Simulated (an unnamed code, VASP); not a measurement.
**Two plane-wave programs on C**

The input INCAR:

```
SYSTEM = C
  PREC = Accurate
  ENCUT = 600
  EDIFF = 1E-7
  ISMEAR = 0
  SIGMA = 0.02
  LREAL = .FALSE.
  LASPH = .TRUE.
  NELM = 60
  ALGO = Normal
  ISIF = 3
  LWAVE = .FALSE.
  LCHARG = .FALSE.
  GGA = PE
  IBRION = 2
  NSW = 100
  EDIFFG = -0.01
```

KPOINTS

```
regular mesh
0
G
  9 9 20
  0 0 0
```

File POSCAR:

```
C
1.0
    4.0950944011      0.0000000000      0.0000000000
   -2.0475472005      3.5464557822      0.0000000000
    0.0000000000      0.0000000000      1.2814682455
C
1
Direct
    0.0000000000      0.0000000000      0.0000000000
```

Input for the unnamed code:

```yaml
crystal:
  lattice:
    - [4.0950944011, 0.0, 0.0]
    - [-2.0475472005, 3.5464557822, 0.0]
    - [0.0, 0.0, 1.2814682455]
  atoms:
    - { symbol: C, position: [0.0, 0.0, 0.0] }
basis:
  ecutwfc: 420
kpoints:
  mp_grid: { grid: [9, 9, 20] }
hamiltonian:
  xc: pbe
scf:
  occupations: { method: gaussian, width: 0.02 }
output:
  forces: true
  stress: true
  eigenvalues: true
relax:
  adjacent_minimum: "off"
  f_tol: 0.01
  max_steps: 80
  cell: { stress_tol: 0.05 }
```

Alike in both runs: task relaxation of cell and atoms; functional PBE; k mesh 9 × 9 × 20; occupations gaussian, width 0.02 eV; no spin polarisation.

|  | VASP | unnamed code |
| --- | --- | --- |
| version | VASP 6.6.1 | unnamed code |
| potentials or method | VASP PAW PBE potentials, release 64 (C) | scalar-relativistic, plane waves, PAW |
| plane-wave cutoff (eV) | 600 | 420 |
| valence electrons in the cell | 4 | 4 |

VASP gave:

```
gap on the k mesh at the Fermi level, each at its own relaxed structure (eV)  : none
relaxed volume (Å³/atom)                                                      : 14.21
relaxed length of the cell vector where the two differ most in proportion (Å) : 3.577
```

What did the unnamed code give for the same quantities?

gap on the k mesh at the Fermi level, each at its own relaxed structure (eV): none; relaxed volume (Å³/atom): 14.53; relaxed length of the cell vector where the two differ most in proportion (Å): 3.615.

A gap of «none» marks a metal or a gap that the smearing closes.

Noted on VASP's run: the volume moved by over 15 %.
